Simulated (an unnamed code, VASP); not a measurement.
**Two plane-wave programs on Ga2P2H**

```
Ga P H
1.0
     7.76242    0.00000    0.00000
    -3.88121    6.72245    0.00000
     0.00000    0.00000   18.39681
Ga P H
4 4 2
Direct
  0.16667 0.33333 0.23900
  0.16667 0.83333 0.23900
  0.66667 0.33333 0.23900
  0.66667 0.83333 0.23900
  0.33333 0.16667 0.21743
  0.33333 0.66667 0.21743
  0.83333 0.16667 0.21743
  0.83333 0.66667 0.21743
  0.84630 0.84630 0.28085
  0.65370 0.65370 0.28085
```

Alike in both runs: task single point; functional PBE; dispersion D3(BJ); k mesh 6 × 6 × 1; occupations gaussian, width 0.05 eV; no spin polarisation.

|  | VASP | unnamed code |
| --- | --- | --- |
| version | VASP 6.6.1 | unnamed code |
| potentials or method | VASP PAW PBE potentials, release 64 (Ga_d, P, H) | scalar-relativistic, plane waves, PAW |
| plane-wave cutoff (eV) | 400 | 420 |
| valence electrons in the cell | 74 | 74 |

VASP gave:

| Property | Result |
| --- | --- |
| gap on the k mesh at the Fermi level (eV) | none |
| rms of the force components (eV/Å) | 0.975 |

Which values does the unnamed code return?

gap on the k mesh at the Fermi level (eV): none; rms of the force components (eV/Å): 0.978.

Atom by atom the forces differ by 0.004 eV/Å (rms over components). A gap of «none» marks a metal or a gap that the smearing closes. The unnamed code's warnings: structure snapped to symmetry.

Time and hardware:

|  | VASP | unnamed code |
| --- | --- | --- |
| wall time | not given | 16 s |
| run on | 1 core | 1 thread |
| processor | virtual AMD Turin | AMD EPYC 9R45 (Zen 5) |
| launch command | `mpirun -np 1 vasp_std > vasp.out` | `dft run input.yaml --threads 1 --pin off --max-ram 3072MiB --backend cpu --events-out ev --progress --plain --runs-dir out` |

Each run was timed once on a shared host, so it is rough. A run may also have computed things that aren't shown. The unnamed code was a development build. These times show the scale of the cost.
